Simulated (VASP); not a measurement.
# PdPtSe4 in VASP: single point with PBE

Aim: the single point of PdPtSe4 with PBE.

Everything below comes from runs of VASP 6.6.1. Logs are shortened: lines on timing, memory, paths and dates and some standing lists are left out, and cuts for length are marked.

### 1 The cell of the first run

The cell holds a slab with vacuum, 6 atoms: a = 4.618 Å, b = 4.618 Å, c = 11.645 Å, α = 90.55°, β = 90.55°, γ = 104.99°.

### 2 Single point, PBE, collinear spin, ferromagnetic start

The input, INCAR:

```
SYSTEM = PdPtSe4
ALGO     = Normal         ! electronic algorithm
EDIFF    = 1E-6           ! SCF threshold, eV
ENCUT    = 500            ! plane-wave cutoff, eV
GGA      = PE             ! functional
GGA_COMPAT= .FALSE.      
ISIF     = 2              ! what is computed and relaxed
ISMEAR   = 0              ! smearing method
ISPIN    = 2              ! spin polarisation
LASPH    = .TRUE.         ! aspherical terms in the spheres
LCHARG   = .FALSE.        ! write CHGCAR
LMAXMIX  = 4              ! l up to which the mixer works
LORBIT   = 11             ! projections on sites
LREAL    = .FALSE.        ! projectors in reciprocal space
LWAVE    = .FALSE.        ! write WAVECAR
MAGMOM   = 1 1 0 0 0 0    ! initial moments
NBANDS   = 35             ! bands
NELM     = 200            ! most SCF steps
PREC     = Accurate       ! precision mode
SIGMA    = 0.1            ! smearing width, eV
```

The input, KPOINTS:

```
k-points
0
G
  4 4 2
  0 0 0
```

The input, POSCAR:

```
PdPtSe4
1.0
    2.8117816700     -3.6638058545      0.0000000000
    2.8117816700      3.6638058545      0.0000000000
   -0.1840253466      0.0000000000     11.6435859239
Pd Pt Se
1 1 4
Direct
    0.0000000000      0.0000000000      0.0000000000
    0.5000000000      0.5000000000      0.0000000000
    0.2471517801      0.7444315793      0.8560475648
    0.7444315793      0.2471517801      0.8560475648
    0.7528482199      0.2555684207      0.1439524352
    0.2555684207      0.7528482199      0.1439524352
```

Potentials or basis: VASP PAW PBE potentials, release 64 (Pd, Pt, Se).

The run is started by

```console
> cat potpaw_PBE.64/Pd/POTCAR potpaw_PBE.64/Pt/POTCAR potpaw_PBE.64/Se/POTCAR > POTCAR
> mpirun -np 1 vasp_std > vasp.out
```

OUTCAR:

```text
SYSTEM = PdPtSe4
   EDIFF = 1E-6
   ENCUT = 500
   GGA = PE
   ISIF = 2
   ISMEAR = 0
   ISPIN = 2
   LASPH = .TRUE.
   LORBIT = 11
   LREAL = .FALSE.
   NELM = 200
   PREC = Accurate

 ion  position               nearest neighbor table
   1  0.000  0.000  0.000-   3 2.49   4 2.49   5 2.49   6 2.49   2 2.81   2 2.81
   2  0.500  0.500  0.000-   3 2.48   4 2.48   5 2.48   6 2.48   1 2.81   1 2.81
   3  0.247  0.744  0.856-   2 2.48   1 2.49
   4  0.744  0.247  0.856-   2 2.48   1 2.49
   5  0.753  0.256  0.144-   2 2.48   1 2.49
   6  0.256  0.753  0.144-   2 2.48   1 2.49

  LATTYP: Found a base centered monoclinic cell.
 ALAT       =     5.6235633400
 B/A-ratio  =     1.3030193253
 C/A-ratio  =     2.0707582323
 COS(beta)  =    -0.0158028951

  Lattice vectors:

 A1 = (   2.8117816700,  -3.6638058545,   0.0000000000)
 A2 = (   2.8117816700,   3.6638058545,   0.0000000000)
 A3 = (  -0.1840253466,   0.0000000000,  11.6435859239)

Analysis of symmetry for initial positions (statically):
=====================================================================
 Subroutine PRICEL returns:
 Original cell was already a primitive cell.

 Routine SETGRP: Setting up the symmetry group for a
 base centered monoclinic supercell.

 Subroutine GETGRP returns: Found  4 space group operations
 (whereof  4 operations were pure point group operations)
 out of a pool of  4 trial point group operations.

The static configuration has the point symmetry C_2h.

Analysis of symmetry for dynamics (positions and initial velocities):
=====================================================================
 Subroutine PRICEL returns:
 Original cell was already a primitive cell.

 Routine SETGRP: Setting up the symmetry group for a
 base centered monoclinic supercell.

 Subroutine GETGRP returns: Found  4 space group operations
 (whereof  4 operations were pure point group operations)
 out of a pool of  4 trial point group operations.

The dynamic configuration has the point symmetry C_2h.

Analysis of structural, dynamic, and magnetic symmetry:
=====================================================================
 Subroutine PRICEL returns:
 Original cell was already a primitive cell.

 Routine SETGRP: Setting up the symmetry group for a
 base centered monoclinic supercell.

 Subroutine GETGRP returns: Found  4 space group operations
 (whereof  4 operations were pure point group operations)
 out of a pool of  4 trial point group operations.

[... 133 lines left out ...]
 NGX is ok and might be reduce to    36
   NGX = 17   NGY = 17   NGZ = 43

 number of electron      44.0000005 magnetization       0.0015002

 number of electron      44.0000005 magnetization      -0.0003250

 Free energy of the ion-electron system (eV)
  ---------------------------------------------------
  ext. energy  EPLUGINS =         0.00000000
  ---------------------------------------------------
  free energy    TOTEN  =       -26.71742982 eV

  energy without entropy =      -26.69210276  energy(sigma->0) =      -26.70476629

 E-fermi :   0.1569     XC(G=0):  -6.3705

 val. band max:        0.1509008978   @ k =   0.2500   0.2500   0.0000
 cond. band min:       0.2485980691   @ k =   0.2500   0.2500   0.0000
 fundamental gap:      0.0976971713
 Fermi energy:         0.1569382255

 spin component 1

 k-point     1 :       0.0000    0.0000    0.0000
  band No.  band energies     occupation
      1     -14.1557      1.00000
      2     -13.3257      1.00000
      3     -11.2995      1.00000
      4     -11.2505      1.00000
      5      -5.6382      1.00000
      6      -5.5287      1.00000
[... 507 lines left out ...]
     33       8.2033      0.00000
     34       8.4614      0.00000
 Fermi energy:         0.1569382255

 spin component 2

 k-point     1 :       0.0000    0.0000    0.0000
  band No.  band energies     occupation
      1     -14.1558      1.00000
      2     -13.3258      1.00000
      3     -11.2996      1.00000
      4     -11.2505      1.00000
      5      -5.6382      1.00000
      6      -5.5288      1.00000
[... 507 lines left out ...]
     33       8.2033      0.00000
     34       8.4613      0.00000
 [bands above 34 left out]

------------------------ aborting loop because EDIFF is reached ----------------------------------------

  FORCE on cell =-STRESS in cart. coord.  units (eV):
  Direction    XX          YY          ZZ          XY          YZ          ZX
  --------------------------------------------------------------------------------------
  -------------------------------------------------------------------------------------
  Total        0.8328593     -0.3166757     -0.5669976      0.0000000      0.0000000      0.0151860
  in kB        5.5622616     -2.1149227     -3.7867011      0.0000000      0.0000000      0.1014196
  external PRESSURE =      -0.1131207 kB  Pullay stress =       0.0000000 kB

 VOLUME and BASIS-vectors are now :
 -----------------------------------------------------------------------------
  energy-cutoff  :      500.00
  volume of cell :      239.90
      direct lattice vectors                 reciprocal lattice vectors
     2.811781670 -3.663805855  0.000000000     0.177823195 -0.136470113  0.002810472
     2.811781670  3.663805855  0.000000000     0.177823195  0.136470113  0.002810472
    -0.184025347  0.000000000 11.643585924     0.000000000  0.000000000  0.085884195

 POSITION                                       TOTAL-FORCE (eV/Angst)
 -----------------------------------------------------------------------------------
      0.00000      0.00000      0.00000        -0.000000     -0.000000      0.000000
      2.81178      0.00000      0.00000        -0.000000     -0.000000      0.000000
      2.63058      1.82194      9.96746        -0.002271      0.015359      0.081860
      2.63058     -1.82194      9.96746        -0.002271     -0.015359      0.081860
      2.80896     -1.82194      1.67612         0.002271     -0.015359     -0.081860
      2.80896      1.82194      1.67612         0.002271      0.015359     -0.081860
 -----------------------------------------------------------------------------------
    total drift:                                0.000000      0.000000     -0.000000

  FREE ENERGIE OF THE ION-ELECTRON SYSTEM (eV)
  ---------------------------------------------------
  free  energy   TOTEN  =       -26.7174298218 eV

  energy  without entropy=      -26.6921027570  energy(sigma->0) =      -26.70476629

 total charge

# of ion       s       p       d       tot
------------------------------------------
    1        0.486   0.556   8.433   9.475
    2        0.666   0.591   8.062   9.319
    3        1.493   2.196   0.053   3.741
    4        1.493   2.196   0.053   3.741
    5        1.493   2.196   0.053   3.741
    6        1.493   2.196   0.053   3.741
--------------------------------------------------
tot          7.123   9.931  16.704  33.758

 magnetization (x)

# of ion       s       p       d       tot
------------------------------------------
    1        0.000  -0.000   0.000  -0.000
    2       -0.000  -0.000  -0.000  -0.000
    3       -0.000  -0.000  -0.000  -0.000
    4       -0.000  -0.000  -0.000  -0.000
    5       -0.000  -0.000  -0.000  -0.000
    6       -0.000  -0.000  -0.000  -0.000
--------------------------------------------------
tot         -0.000  -0.000  -0.000  -0.000
```

Run time: 3.6 min. Hardware: 1 thread of Intel Xeon Platinum 8559C (Emerald Rapids), shared host; peak memory 0.51 GiB.

Results:

- Free energy: -26.7174 eV
- Largest force: 0.083 eV/Å
- Band gap on the k mesh: zero (filled and empty bands overlap)
- Net moment: 0.00 μB per cell
- Valence electrons inside the program's atomic spheres: Pd 9.47; Pt 9.32; Se 3.74

Forces on the atoms (eV/Å):
```
Pd   0.000  0.000  0.000
Pt   0.000  0.000  0.000
Se  -0.002  0.015  0.082
Se  -0.002 -0.015  0.082
Se   0.002 -0.015 -0.082
Se   0.002  0.015 -0.082
```

Caveat: spin-orbit coupling is left out, which moves the levels of the heavy elements.
